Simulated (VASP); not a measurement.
# Mg in VASP: single point with PBEsol+D4

Aim: the single point of Mg with PBEsol+D4.

All numbers are computed with VASP 6.6.1; they aren't measurements. Logs are shortened: lines on timing, memory, paths and dates and some standing lists are left out, and cuts for length are marked.

## (1) The cell of the first run

The cell holds a slab with vacuum, 3 atoms: a = 3.250 Å, b = 3.250 Å, c = 33.397 Å, α = 90.00°, β = 90.00°, γ = 120.00°.

## (2) Single point, PBEsol+D4

Contents of INCAR:

```
PREC     = Accurate       # precision mode
ENCUT    = 520            # plane-wave cutoff, eV
EDIFF    = 1E-6           # SCF threshold, eV
ISMEAR   = 1              # smearing method
SIGMA    = 0.1            # smearing width, eV
LREAL    = False          # projectors in reciprocal space
LASPH    = True           # aspherical terms in the spheres
NELM     = 120            # most SCF steps
ALGO     = Normal         # electronic algorithm
ISIF     = 2              # what is computed and relaxed
LWAVE    = False          # write WAVECAR
LCHARG   = True           # write CHGCAR
LDIPOL   = True         
IDIPOL   = 3            
DIPOL    = 0.5 0.5 0.405
GGA      = PS             # functional
IVDW     = 13             # dispersion correction
LELF     = True           # ELF
LVHAR    = True         
LVACPOTAV= True         
NBANDS   = 10             # bands
GGA_COMPAT= False        
NELMDL   = -8
```

Contents of KPOINTS:

```
regular mesh
0
Gamma
  12 12 1
```

Contents of POSCAR:

```
Mg
1.0
    3.2499139867      0.0000000000      0.0000000000
   -1.6249569934      2.8145080726      0.0000000000
    0.0000000000      0.0000000000     33.3967271062
Mg
3
Direct
    0.6666666667      0.3333333333      0.3293735930
    0.3333333333      0.6666666667      0.4060439896
    0.6666666667      0.3333333333      0.4810810348
```

Potentials or basis: VASP PAW PBE potentials, release 64 (Mg).

Run with:

```sh
$ cat potpaw_PBE.64/Mg/POTCAR > POTCAR
$ mpirun -np 1 vasp_std > vasp.out
```

OUTCAR:

```text
PREC = Accurate
   ENCUT = 520
   EDIFF = 1E-6
   ISMEAR = 1
   LREAL = False
   LASPH = True
   NELM = 120
   ISIF = 2
   GGA = PS
   IVDW = 13
   NELMDL = -8

 ion  position               nearest neighbor table
   1  0.667  0.333  0.329-   2 3.17   2 3.17   2 3.17
   2  0.333  0.667  0.406-   3 3.13   3 3.13   3 3.13   1 3.17   1 3.17   1 3.17
   3  0.667  0.333  0.481-   2 3.13   2 3.13   2 3.13

  LATTYP: Found a hexagonal cell.
 ALAT       =     3.2499139867
 C/A-ratio  =    10.2761879985

  Lattice vectors:

 A1 = (   3.2499139867,   0.0000000000,   0.0000000000)
 A2 = (  -1.6249569934,   2.8145080726,   0.0000000000)
 A3 = (   0.0000000000,   0.0000000000,  33.3967271062)

Analysis of symmetry for initial positions (statically):
=====================================================================
 Subroutine PRICEL returns:
 Original cell was already a primitive cell.

 Routine SETGRP: Setting up the symmetry group for a
 hexagonal supercell.

 Subroutine GETGRP returns: Found  6 space group operations
 (whereof  6 operations were pure point group operations)
 out of a pool of 24 trial point group operations.

The static configuration has the point symmetry C_3v.

Analysis of symmetry for dynamics (positions and initial velocities):
=====================================================================
 Subroutine PRICEL returns:
 Original cell was already a primitive cell.

 Routine SETGRP: Setting up the symmetry group for a
 hexagonal supercell.

 Subroutine GETGRP returns: Found  6 space group operations
 (whereof  6 operations were pure point group operations)
 out of a pool of 24 trial point group operations.

The dynamic configuration has the point symmetry C_3v.

 Subroutine INISYM returns: Found  6 space group operations
 (whereof  6 operations are pure point group operations),
 and found     1 'primitive' translations

----------------------------------------------------------------------------------------

                                     Primitive cell

  volume of cell :     305.4768

  direct lattice vectors                    reciprocal lattice vectors
     3.249913987  0.000000000  0.000000000     0.307700451  0.177650938  0.000000000
    -1.624956993  2.814508073  0.000000000     0.000000000  0.355301877  0.000000000
     0.000000000  0.000000000 33.396727106     0.000000000  0.000000000  0.029943054

  length of vectors
     3.249913987  3.249913987 33.396727106     0.355301877  0.355301877  0.029943054

  position of ions in fractional coordinates (direct lattice)
     0.666666667  0.333333333  0.329373593
     0.333333333  0.666666667  0.406043990
     0.666666667  0.333333333  0.481081035

  ion indices of the primitive-cell ions
   primitive index   ion index
                 1           1
                 2           2
                 3           3

----------------------------------------------------------------------------------------

 KPOINTS: regular mesh

Automatic generation of k-mesh.
 Grid dimensions read from file:
 generate k-points for:   12   12    1

 Generating k-lattice:

  Cartesian coordinates                     Fractional coordinates (reciprocal lattice)
     0.025641704  0.014804245  0.000000000     0.083333333  0.000000000  0.000000000
     0.000000000  0.029608490  0.000000000     0.000000000  0.083333333  0.000000000
     0.000000000  0.000000000  0.029943054     0.000000000  0.000000000  1.000000000

  Length of vectors
     0.029608490  0.029608490  0.029943054

  Shift w.r.t. Gamma in fractional coordinates (k-lattice)
     0.000000000  0.000000000  0.000000000

 Subroutine IBZKPT returns following result:
 ===========================================

 Found     19 irreducible k-points:

 Following reciprocal coordinates:
            Coordinates               Weight
  0.000000  0.000000  0.000000      1.000000
  0.083333 -0.000000  0.000000      6.000000
  0.166667  0.000000  0.000000      6.000000
  0.250000  0.000000  0.000000      6.000000
  0.333333 -0.000000  0.000000      6.000000
  0.416667 -0.000000  0.000000      6.000000
[... 11 lines left out ...]
  0.333333  0.250000  0.000000     12.000000
  0.333333  0.333333  0.000000      2.000000
   k-points           NKPTS =     19   k-points in BZ     NKDIM =     19   number of bands    NBANDS=     10
   number of dos      NEDOS =    301   number of ions     NIONS =      3
   total plane-waves  NPLWV = 144000
   dimension x,y,z NGX =    24 NGY =   24 NGZ =  250
   dimension x,y,z NGXF=    48 NGYF=   48 NGZF=  500
   ions per type =               3
   NGX,Y,Z   is equivalent  to a cutoff of  12.28, 12.28, 12.44 a.u.
   NGXF,Y,Z  is equivalent  to a cutoff of  24.55, 24.55, 24.89 a.u.
 SYSTEM =  unknown system
   PREC   = accura    normal or accurate (medium, high low for compatibility)
   ISTART =      0    job   : 0-new  1-cont  2-samecut
   ICHARG =      2    charge: 1-file 2-atom 10-const
   ISPIN  =      1    spin polarized calculation?
   LNONCOLLINEAR =      F non collinear calculations
   LSORBIT =      F    spin-orbit coupling
   LASPH  =      T    aspherical Exc in radial PAW
   ENCUT  =  520.0 eV  38.22 Ry    6.18 a.u.   6.04  6.04 62.10*2*pi/ulx,y,z
   NELM   =    120;   NELMIN=  2; NELMDL= -8     # of ELM steps
   EDIFF  = 0.1E-05   stopping-criterion for ELM
   LREAL  =      F    real-space projection
   EDIFFG = 0.1E-04   stopping-criterion for IOM
   NSW    =      0    number of steps for IOM
   IBRION =     -1    ionic relax: 0-MD 1-quasi-New 2-CG
   NFREE  =      0    steps in history (QN), initial steepest desc. (CG)
   ISIF   =      2    stress and relaxation
   ISYM   =      2    0-nonsym 1-usesym 2-fastsym
   POTIM  = 0.5000    time-step for ionic-motion
   TEBEG  =    0.0;   TEEND  =   0.0 temperature during run
   PSTRESS=    0.0 pullay stress
   NELECT =       6.0000    total number of electrons
   NUPDOWN=      -1.0000    fix difference up-down
   EMIN   =  10.00;   EMAX   =-10.00  energy-range for DOS
   EFERMI =   0.00;   METHOD = LEGACY
   ISMEAR =     1;   SIGMA  =   0.10  broadening in eV -4-tet -1-fermi 0-gaus
   EFERMI_NEDOS =   21; number of points for ismear=-14 and -15
   IALGO  =     38    algorithm
   IMIX   =      4    mixing-type and parameters
     AMIX     =   0.40;   BMIX     =  1.00
     AMIX_MAG =   1.60;   BMIX_MAG =  1.00
  volume/ion in A,a.u.               =     101.83       687.15
  Fermi-wavevector in a.u.,A,eV,Ry     =   0.441705  0.834702  2.654544  0.195103
  Thomas-Fermi vector in A             =   1.417164
   LORBIT       =      0    0 simple, 1 ext, 2 COOP (PROOUT), +10 PAW based schemes
   GGA     = PS    functional components
   LHFCALC =     F    Hartree Fock is set to
   AEXX    =    0.0000 exact exchange contribution
   IVDW    =    13    specifies the selected vdW correction
   LEPSILON=     F    determine dielectric tensor
   LRPA    =     F    only Hartree local field effects (RPA)
 non-spin polarized calculation
 Methfessel and Paxton  Order N= 1 SIGMA  =   0.10
  energy-cutoff  :      520.00
  volume of cell :      305.48
 maximum number of plane-waves:      8306
   NGX = 13   NGY = 13   NGZ =125

 dipolmoment           0.000000      0.000000     -0.000016 electrons x Angstroem

 number of electron       6.0000000 magnetization

 dipolmoment           0.000000      0.000000      0.000070 electrons x Angstroem

 Free energy of the ion-electron system (eV)
  ---------------------------------------------------
  ext. energy  EPLUGINS =         0.00000000
  ---------------------------------------------------
  free energy    TOTEN  =        -4.40023609 eV

  energy without entropy =       -4.40021843  energy(sigma->0) =       -4.40023020

 E-fermi :  -2.4284     XC(G=0):  -2.4760

 val. band max:       -2.4635759442   @ k =   0.3333   0.2500   0.0000
 cond. band min:      -2.4247390599   @ k =   0.5000   0.0000   0.0000
 fundamental gap:      0.0388368844
 Fermi energy:        -2.4284295679

 k-point     1 :       0.0000    0.0000    0.0000
  band No.  band energies     occupation
      1      -8.6782      2.00000
      2      -7.3296      2.00000
      3      -5.1815      2.00000
      4      -3.0007      2.00000
      5      -0.4212      0.00000
      6       0.9855      0.00000
      7       1.4314      0.00000
      8       1.7671      0.00000
      9       1.8247      0.00000
     10       2.6459      0.00000

 k-point     2 :       0.0833   -0.0000    0.0000
  band No.  band energies     occupation
      1      -8.5464      2.00000
      2      -7.1989      2.00000
      3      -5.0515      2.00000
      4      -2.8770      2.00000
      5      -0.2962      0.00000
      6       1.1145      0.00000
      7       1.5623      0.00000
      8       1.8971      0.00000
      9       1.9552      0.00000
     10       2.7749      0.00000

 k-point     3 :       0.1667    0.0000    0.0000
  band No.  band energies     occupation
      1      -8.1523      2.00000
      2      -6.8079      2.00000
      3      -4.6632      2.00000
      4      -2.5059      1.96651
      5       0.0724      0.00000
      6       1.4992      0.00000
      7       1.9537      0.00000
      8       2.2840      0.00000
      9       2.3451      0.00000
     10       3.1505      0.00000
[... 183 lines left out ...]
 k-point    18 :       0.3333    0.2500    0.0000
  band No.  band energies     occupation
      1      -3.9275      2.00000
      2      -2.6592      2.00523
      3      -2.4636      1.55609
      4      -1.1216     -0.00000
      5      -1.0957     -0.00000
      6      -0.2300      0.00000
      7       0.5447      0.00000
      8       1.2066      0.00000
      9       1.5776      0.00000
     10       2.6388      0.00000

 k-point    19 :       0.3333    0.3333    0.0000
  band No.  band energies     occupation
      1      -2.6767      2.00250
      2      -2.5651      2.06586
      3      -2.4741      1.69135
      4      -1.6861     -0.00000
      5      -1.3525     -0.00000
      6      -0.5138     -0.00000
      7       0.6042      0.00000
      8       1.2304      0.00000
      9       1.3229      0.00000
     10       2.5987      0.00000

------------------------ aborting loop because EDIFF is reached ----------------------------------------

 vacuum level on the upper side and lower side of the slab       (xc-potential included)        -0.144        -0.152

  DFT-D4 for vdW energy calculation

  Edisp (eV):   -0.18428

  FORCE on cell =-STRESS in cart. coord.  units (eV):
  Direction    XX          YY          ZZ          XY          YZ          ZX
  --------------------------------------------------------------------------------------
  -------------------------------------------------------------------------------------
  Total      -1.13454    -1.13454     0.81763     0.00000    -0.00000    -0.00000
  in kB      -5.95051    -5.95051     4.28832     0.00000    -0.00000    -0.00000
  external pressure =       -2.54 kB  Pullay stress =        0.00 kB

 VOLUME and BASIS-vectors are now :
 -----------------------------------------------------------------------------
  energy-cutoff  :      520.00
  volume of cell :      305.48
      direct lattice vectors                 reciprocal lattice vectors
     3.249913987  0.000000000  0.000000000     0.307700451  0.177650938  0.000000000
    -1.624956993  2.814508073  0.000000000     0.000000000  0.355301877  0.000000000
     0.000000000  0.000000000 33.396727106     0.000000000  0.000000000  0.029943054

 POSITION                                       TOTAL-FORCE (eV/Angst)
 -----------------------------------------------------------------------------------
      1.62496      0.93817     11.00000        -0.000000      0.000000     -0.128432
     -0.00000      1.87634     13.56054         0.000000     -0.000000     -0.066953
      1.62496      0.93817     16.06653        -0.000000      0.000000      0.195385
 -----------------------------------------------------------------------------------
    total drift:                                0.000000     -0.000000      0.000004

  FREE ENERGIE OF THE ION-ELECTRON SYSTEM (eV)
  ---------------------------------------------------
  free  energy   TOTEN  =        -4.5845168478 eV

  energy  without entropy=       -4.5844991862  energy(sigma->0) =       -4.58451096

 vacuum level on the upper side and lower side of the slab         1.489         1.487
```

Run time: 86 s. Hardware: 1 thread of Intel Xeon 8481C, shared host; peak memory 0.36 GiB.

What came out:

| Property | Result |
| --- | --- |
| Free energy | -4.5845 eV |
| Largest force | 0.195 eV/Å |
| Band gap on the k mesh | zero (bands 3 and 4 overlap by 1.11 eV) |
| Dispersion energy per atom | -0.061 eV |
| Work function of the upper face | 3.92 eV |
| Work function of the lower face | 3.92 eV |

Forces on the atoms (eV/Å):
```
Mg   0.000  0.000 -0.128
Mg   0.000  0.000 -0.067
Mg   0.000  0.000  0.195
```

Levels at points of the mesh, in eV from the Fermi level:
| k point | band 1 | band 2 | band 3 | band 4 | band 5 | band 6 | band 7 | band 8 |
| --- | --- | --- | --- | --- | --- | --- | --- | --- |
| (0.00, 0.00, 0.00) | -6.25 | -4.90 | -2.75 | -0.57 | 2.01 | 3.41 | 3.86 | 4.20 |
| (0.50, 0.00, 0.00) | -1.67 | -1.58 | -0.57 | 0.00 | 1.76 | 2.00 | 3.72 | 4.07 |

Caveat: the PAW data sets were made with another functional, which shifts forces and pressure a little.

The gap in the log of VASP goes by the Fermi energy; the results here count the filled bands.